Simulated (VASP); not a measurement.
# Na7W (Fm-3m) in VASP: further runs

Runs on Na7W. Level: PBE. Tasks: single point, relaxation of cell and atoms.

Program: VASP 6.6.1. These are calculated values, not measurements. Logs are shortened: lines on timing, memory, paths and dates and some standing lists are left out, and cuts for length are marked.

### 1 The cell of the first run

The structure is cubic, space group Fm-3m (No. 225). The conventional cell has a = 8.458 Å, b = 8.458 Å, c = 8.458 Å, α = 90.00°, β = 90.00°, γ = 90.00°. Na (site symmetry m-3m) has 12 Na at 2.99 Å within 3.9 Å. Within 3.9 Å of Na (site symmetry mmm) lie 10 Na at 2.99 Å and 2 W at 2.99 Å. Within 3.9 Å of W (site symmetry m-3m) lie 12 Na at 2.99 Å.

The cell was generated, and may not be a known phase.

### 2 Single point, PBE

Input file INCAR:

```
SYSTEM = Na7W
PREC     = Accurate       ! precision mode
ENCUT    = 520            ! plane-wave cutoff, eV
EDIFF    = 1E-6           ! SCF threshold, eV
ISMEAR   = 0              ! smearing method
SIGMA    = 0.1            ! smearing width, eV
LREAL    = .FALSE.        ! projectors in reciprocal space
LASPH    = .TRUE.         ! aspherical terms in the spheres
NELM     = 80             ! most SCF steps
ALGO     = Fast           ! electronic algorithm
ISIF     = 2              ! what is computed and relaxed
LWAVE    = .FALSE.        ! write WAVECAR
LCHARG   = .FALSE.        ! write CHGCAR
GGA      = PE             ! functional
NBANDS   = 42             ! bands
```

Input file KPOINTS:

```
Automatic mesh
0
G
  4 4 4
  0 0 0
```

Input file POSCAR:

```
Na7W
1.0
    0.0000000000      4.2288120700      4.2288120700
    4.2288120700      0.0000000000      4.2288120700
    4.2288120700      4.2288120700      0.0000000000
Na W
7 1
Direct
    0.5000000000      0.5000000000      0.5000000000
    0.5000000000      0.0000000000      0.0000000000
    0.5000000000      0.0000000000      0.5000000000
    0.0000000000      0.5000000000      0.5000000000
    0.0000000000      0.5000000000      0.0000000000
    0.5000000000      0.5000000000      0.0000000000
    0.0000000000      0.0000000000      0.5000000000
    0.0000000000      0.0000000000      0.0000000000
```

Potentials or basis: VASP PAW PBE potentials, release 64 (Na_pv, W_sv).

Run with:

```bash
$ cat potpaw_PBE.64/Na_pv/POTCAR potpaw_PBE.64/W_sv/POTCAR > POTCAR
$ mpirun -np 1 vasp_std > vasp.out
```

OUTCAR:

```text
SYSTEM = Na7W
   PREC = Accurate
   ENCUT = 520
   EDIFF = 1E-6
   ISMEAR = 0
   LREAL = .FALSE.
   LASPH = .TRUE.
   NELM = 80
   ISIF = 2
   GGA = PE

 ion  position               nearest neighbor table
   1  0.500  0.500  0.500-
   2  0.500  0.000  0.000-   8 2.99   8 2.99
   3  0.500  0.000  0.500-   8 2.99   8 2.99
   4  0.000  0.500  0.500-   8 2.99   8 2.99
   5  0.000  0.500  0.000-   8 2.99   8 2.99
   6  0.500  0.500  0.000-   8 2.99   8 2.99
   7  0.000  0.000  0.500-   8 2.99   8 2.99
   8  0.000  0.000  0.000-   2 2.99   5 2.99   7 2.99   3 2.99   4 2.99   7 2.99   4 2.99   5 2.99
                             6 2.99   2 2.99   3 2.99   6 2.99

  LATTYP: Found a face centered cubic cell.
 ALAT       =     8.4576241400

  Lattice vectors:

 A1 = (   0.0000000000,   4.2288120700,   4.2288120700)
 A2 = (   4.2288120700,   0.0000000000,   4.2288120700)
 A3 = (   4.2288120700,   4.2288120700,   0.0000000000)

Analysis of symmetry for initial positions (statically):
=====================================================================
 Subroutine PRICEL returns:
 Original cell was already a primitive cell.

 Routine SETGRP: Setting up the symmetry group for a
 face centered cubic supercell.

 Subroutine GETGRP returns: Found 48 space group operations
 (whereof 48 operations were pure point group operations)
 out of a pool of 48 trial point group operations.

The static configuration has the point symmetry O_h .

Analysis of symmetry for dynamics (positions and initial velocities):
=====================================================================
 Subroutine PRICEL returns:
 Original cell was already a primitive cell.

 Routine SETGRP: Setting up the symmetry group for a
 face centered cubic supercell.

 Subroutine GETGRP returns: Found 48 space group operations
 (whereof 48 operations were pure point group operations)
 out of a pool of 48 trial point group operations.

The dynamic configuration has the point symmetry O_h .

 Subroutine INISYM returns: Found 48 space group operations
 (whereof 48 operations are pure point group operations),
 and found     1 'primitive' translations

----------------------------------------------------------------------------------------

                                     Primitive cell

  volume of cell :     151.2464

  direct lattice vectors                    reciprocal lattice vectors
     0.000000000  4.228812070  4.228812070    -0.118236515  0.118236515  0.118236515
     4.228812070  0.000000000  4.228812070     0.118236515 -0.118236515  0.118236515
     4.228812070  4.228812070  0.000000000     0.118236515  0.118236515 -0.118236515

  length of vectors
     5.980443382  5.980443382  5.980443382     0.204791651  0.204791651  0.204791651

  position of ions in fractional coordinates (direct lattice)
     0.500000000  0.500000000  0.500000000
     0.500000000  0.000000000  0.000000000
     0.500000000  0.000000000  0.500000000
     0.000000000  0.500000000  0.500000000
     0.000000000  0.500000000  0.000000000
     0.500000000  0.500000000  0.000000000
     0.000000000  0.000000000  0.500000000
     0.000000000  0.000000000  0.000000000

  ion indices of the primitive-cell ions
   primitive index   ion index
                 1           1
                 2           2
                 3           3
                 4           4
                 5           5
                 6           6
                 7           7
                 8           8

----------------------------------------------------------------------------------------

 KPOINTS: Automatic mesh

Automatic generation of k-mesh.
 Grid dimensions read from file:
 generate k-points for:    4    4    4

 Generating k-lattice:

  Cartesian coordinates                     Fractional coordinates (reciprocal lattice)
    -0.029559129  0.029559129  0.029559129     0.250000000  0.000000000  0.000000000
     0.029559129 -0.029559129  0.029559129     0.000000000  0.250000000  0.000000000
     0.029559129  0.029559129 -0.029559129     0.000000000  0.000000000  0.250000000

  Length of vectors
     0.051197913  0.051197913  0.051197913

  Shift w.r.t. Gamma in fractional coordinates (k-lattice)
     0.000000000  0.000000000  0.000000000

 Subroutine IBZKPT returns following result:
 ===========================================

 Found      8 irreducible k-points:

 Following reciprocal coordinates:
            Coordinates               Weight
  0.000000  0.000000  0.000000      1.000000
  0.250000  0.000000  0.000000      8.000000
  0.500000  0.000000  0.000000      4.000000
  0.250000  0.250000  0.000000      6.000000
  0.500000  0.250000  0.000000     24.000000
 -0.250000  0.250000  0.000000     12.000000
  0.500000  0.500000  0.000000      3.000000
 -0.250000  0.500000  0.250000      6.000000
   k-points           NKPTS =      8   k-points in BZ     NKDIM =      8   number of bands    NBANDS=     42
   number of dos      NEDOS =    301   number of ions     NIONS =      8
   total plane-waves  NPLWV = 110592
   dimension x,y,z NGX =    48 NGY =   48 NGZ =   48
   dimension x,y,z NGXF=    96 NGYF=   96 NGZF=   96
   ions per type =               7   1
   NGX,Y,Z   is equivalent  to a cutoff of  13.34, 13.34, 13.34 a.u.
   NGXF,Y,Z  is equivalent  to a cutoff of  26.69, 26.69, 26.69 a.u.
 SYSTEM =  Na7W
   PREC   = accura    normal or accurate (medium, high low for compatibility)
   ISTART =      0    job   : 0-new  1-cont  2-samecut
   ICHARG =      2    charge: 1-file 2-atom 10-const
   ISPIN  =      1    spin polarized calculation?
   LNONCOLLINEAR =      F non collinear calculations
   LSORBIT =      F    spin-orbit coupling
   LASPH  =      T    aspherical Exc in radial PAW
   ENCUT  =  520.0 eV  38.22 Ry    6.18 a.u.  11.12 11.12 11.12*2*pi/ulx,y,z
   NELM   =     80;   NELMIN=  2; NELMDL= -5     # of ELM steps
   EDIFF  = 0.1E-05   stopping-criterion for ELM
   LREAL  =      F    real-space projection
   EDIFFG = 0.1E-04   stopping-criterion for IOM
   NSW    =      0    number of steps for IOM
   IBRION =     -1    ionic relax: 0-MD 1-quasi-New 2-CG
   NFREE  =      0    steps in history (QN), initial steepest desc. (CG)
   ISIF   =      2    stress and relaxation
   ISYM   =      2    0-nonsym 1-usesym 2-fastsym
   POTIM  = 0.5000    time-step for ionic-motion
   TEBEG  =    0.0;   TEEND  =   0.0 temperature during run
   PSTRESS=    0.0 pullay stress
   NELECT =      63.0000    total number of electrons
   NUPDOWN=      -1.0000    fix difference up-down
   EMIN   =  10.00;   EMAX   =-10.00  energy-range for DOS
   EFERMI =   0.00;   METHOD = LEGACY
   ISMEAR =     0;   SIGMA  =   0.10  broadening in eV -4-tet -1-fermi 0-gaus
   EFERMI_NEDOS =   21; number of points for ismear=-14 and -15
   IALGO  =     68    algorithm
   IMIX   =      4    mixing-type and parameters
     AMIX     =   0.40;   BMIX     =  1.00
     AMIX_MAG =   1.60;   BMIX_MAG =  1.00
  volume/ion in A,a.u.               =      18.91       127.58
  Fermi-wavevector in a.u.,A,eV,Ry     =   1.222625  2.310426 20.338153  1.494812
  Thomas-Fermi vector in A             =   2.357765
   LORBIT       =      0    0 simple, 1 ext, 2 COOP (PROOUT), +10 PAW based schemes
   GGA     = PE    functional components
   LHFCALC =     F    Hartree Fock is set to
   AEXX    =    0.0000 exact exchange contribution
   IVDW    =     0    specifies the selected vdW correction
   LEPSILON=     F    determine dielectric tensor
   LRPA    =     F    only Hartree local field effects (RPA)
 non-spin polarized calculation
 RMM-DIIS sequential band-by-band and
 Gauss-broadening in eV      SIGMA  =   0.10
  energy-cutoff  :      520.00
  volume of cell :      151.25
 maximum number of plane-waves:      4128
 NGX is ok and might be reduce to    48

 number of electron      63.0000039 magnetization

 Free energy of the ion-electron system (eV)
  ---------------------------------------------------
  ext. energy  EPLUGINS =         0.00000000
  ---------------------------------------------------
  free energy    TOTEN  =       -13.17539468 eV

  energy without entropy =      -13.10752645  energy(sigma->0) =      -13.14146057

 E-fermi :   3.3527     XC(G=0):  -9.0906

 val. band max:        3.3323418747   @ k =   0.5000   0.0000   0.0000
 cond. band min:       3.3566766298   @ k =   0.5000   0.2500   0.0000
 fundamental gap:      0.0243347551
 Fermi energy:         3.3527394067

 k-point     1 :       0.0000    0.0000    0.0000
  band No.  band energies     occupation
      1     -69.8044      2.00000
      2     -34.0368      2.00000
      3     -34.0368      2.00000
      4     -34.0368      2.00000
      5     -21.6699      2.00000
      6     -21.6699      2.00000
[... 34 lines left out ...]
     41       7.5528      0.00000
     42       7.5528      0.00000

 k-point     2 :       0.2500    0.0000    0.0000
  band No.  band energies     occupation
      1     -69.8044      2.00000
      2     -34.0367      2.00000
      3     -34.0367      2.00000
      4     -34.0363      2.00000
      5     -21.6673      2.00000
      6     -21.6673      2.00000
[... 34 lines left out ...]
     41       7.8890      0.00000
     42       8.7365      0.00000

 k-point     3 :       0.5000    0.0000    0.0000
  band No.  band energies     occupation
      1     -69.8044      2.00000
      2     -34.0365      2.00000
      3     -34.0365      2.00000
      4     -34.0358      2.00000
      5     -21.6646      2.00000
      6     -21.6646      2.00000
[... 34 lines left out ...]
     41       8.3099      0.00000
     42       8.3099      0.00000

 k-point     4 :       0.2500    0.2500    0.0000
  band No.  band energies     occupation
      1     -69.8044      2.00000
      2     -34.0365      2.00000
      3     -34.0365      2.00000
      4     -34.0363      2.00000
      5     -21.6650      2.00000
      6     -21.6650      2.00000
[... 34 lines left out ...]
     41       8.3961      0.00000
     42       8.5977      0.00000

 k-point     5 :       0.5000    0.2500    0.0000
  band No.  band energies     occupation
      1     -69.8044      2.00000
      2     -34.0364      2.00000
      3     -34.0363      2.00000
      4     -34.0359      2.00000
      5     -21.6623      2.00000
      6     -21.6604      2.00000
[... 34 lines left out ...]
     41       8.6310      0.00000
     42       9.3866      0.00000

 k-point     6 :      -0.2500    0.2500    0.0000
  band No.  band energies     occupation
      1     -69.8044      2.00000
      2     -34.0365      2.00000
      3     -34.0363      2.00000
      4     -34.0361      2.00000
      5     -21.6646      2.00000
      6     -21.6606      2.00000
[... 34 lines left out ...]
     41       7.9154      0.00000
     42       9.8098      0.00000

 k-point     7 :       0.5000    0.5000    0.0000
  band No.  band energies     occupation
      1     -69.8044      2.00000
      2     -34.0363      2.00000
      3     -34.0363      2.00000
      4     -34.0358      2.00000
      5     -21.6600      2.00000
      6     -21.6600      2.00000
[... 34 lines left out ...]
     41       8.9048      0.00000
     42       9.9133      0.00000

 k-point     8 :      -0.2500    0.5000    0.2500
  band No.  band energies     occupation
      1     -69.8044      2.00000
      2     -34.0363      2.00000
      3     -34.0361      2.00000
      4     -34.0361      2.00000
      5     -21.6600      2.00000
      6     -21.6561      2.00000
[... 34 lines left out ...]
     41       8.8158      0.00000
     42      10.2724      0.00000

------------------------ aborting loop because EDIFF is reached ----------------------------------------

  FORCE on cell =-STRESS in cart. coord.  units (eV):
  Direction    XX          YY          ZZ          XY          YZ          ZX
  --------------------------------------------------------------------------------------
  -------------------------------------------------------------------------------------
  Total       13.5928801     13.5928801     13.5928801     -0.0000000      0.0000000      0.0000000
  in kB      143.9915203    143.9915203    143.9915203     -0.0000000      0.0000000      0.0000000
  external PRESSURE =     143.9915203 kB  Pullay stress =       0.0000000 kB

 VOLUME and BASIS-vectors are now :
 -----------------------------------------------------------------------------
  energy-cutoff  :      520.00
  volume of cell :      151.25
      direct lattice vectors                 reciprocal lattice vectors
     0.000000000  4.228812070  4.228812070    -0.118236515  0.118236515  0.118236515
     4.228812070  0.000000000  4.228812070     0.118236515 -0.118236515  0.118236515
     4.228812070  4.228812070  0.000000000     0.118236515  0.118236515 -0.118236515

 POSITION                                       TOTAL-FORCE (eV/Angst)
 -----------------------------------------------------------------------------------
      4.22881      4.22881      4.22881         0.000000     -0.000000     -0.000000
      0.00000      2.11441      2.11441        -0.000000     -0.000000     -0.000000
      2.11441      4.22881      2.11441         0.000000     -0.000000      0.000000
      4.22881      2.11441      2.11441        -0.000000     -0.000000      0.000000
      2.11441      0.00000      2.11441         0.000000      0.000000     -0.000000
      2.11441      2.11441      4.22881         0.000000      0.000000     -0.000000
      2.11441      2.11441      0.00000        -0.000000      0.000000     -0.000000
      0.00000      0.00000      0.00000         0.000000     -0.000000     -0.000000
 -----------------------------------------------------------------------------------
    total drift:                                0.000000      0.000000      0.000000

  FREE ENERGIE OF THE ION-ELECTRON SYSTEM (eV)
  ---------------------------------------------------
  free  energy   TOTEN  =       -13.1753946771 eV

  energy  without entropy=      -13.1075264539  energy(sigma->0) =      -13.14146057
```

Run time: 46 s. Hardware: 1 thread of Intel Xeon 8481C, shared host; peak memory 0.33 GiB.

Results:

```
Free energy            : -13.1754 eV
Pressure               : 14.4 GPa
Band gap on the k mesh : zero (an odd number of electrons rules out a gap without spin polarisation)
```

Levels at points of the mesh, in eV from the Fermi level:
| k point | band 28 | band 29 | band 30 | band 31 | band 32 | band 33 | band 34 | band 35 |
| --- | --- | --- | --- | --- | --- | --- | --- | --- |
| (0.00, 0.00, 0.00) | -0.52 | -0.52 | -0.28 | -0.28 | 0.93 | 1.16 | 1.16 | 1.16 |
| (0.50, 0.00, 0.00) | -0.69 | -0.69 | -0.60 | -0.02 | -0.02 | 1.06 | 1.06 | 1.14 |
| (0.50, 0.50, 0.00) | -1.44 | -1.29 | -0.32 | -0.32 | -0.05 | 0.06 | 0.06 | 1.45 |

Caveat: the cell stands under pressure; spin-orbit coupling is left out, which moves the levels of the heavy elements.

[end of part 1 of 2]

The gap in the log of VASP goes by the Fermi energy; the results here count the filled bands.